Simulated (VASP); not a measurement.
Input of a VASP 6.6.1 run:

The input INCAR:

```
  PREC = Accurate
  ENCUT = 400
  EDIFF = 1E-6
  ISMEAR = -1
  SIGMA = 0.05
  LREAL = False
  LASPH = True
  NELM = 120
  ALGO = Normal
  ISIF = 2
  LWAVE = False
  LCHARG = False
  LDIPOL = True
  IDIPOL = 3
  DIPOL = 0.5 0.5 0.462
  GGA = PE
  NBANDS = 16
  GGA_COMPAT = False
  NELMDL = -8
```

KPOINTS

```
Automatic mesh
0
Gamma
  8 8 1
  0.5 0.5 0
```

File POSCAR:

```
TlAs
1.0
    3.9814919524      0.0000000000      0.0000000000
    0.0000000000      3.9814919524      0.0000000000
    0.0000000000      0.0000000000     23.8000000000
Tl As
1 1
Direct
    0.0000000000      0.0000000000      0.4621848739
    0.5000000000      0.5000000000      0.4621848739
```

Potentials or basis: VASP PAW PBE potentials, release 64 (Tl_d, As).

The run is started by

```bash
$ cat potpaw_PBE.64/Tl_d/POTCAR potpaw_PBE.64/As/POTCAR > POTCAR
$ mpirun -np 1 vasp_std > vasp.out
```

Problem. What does it give for the band gap on the k mesh?

Solution. Zero (bands 9 and 10 overlap by 0.77 eV).

Caveat: spin-orbit coupling is left out, which moves the levels of the heavy elements.

Run time: the PBE single point behind this (2 atoms in its input) needed 86 s of wall time on one MPI rank of Intel Xeon 8481C. The host was shared with other jobs.
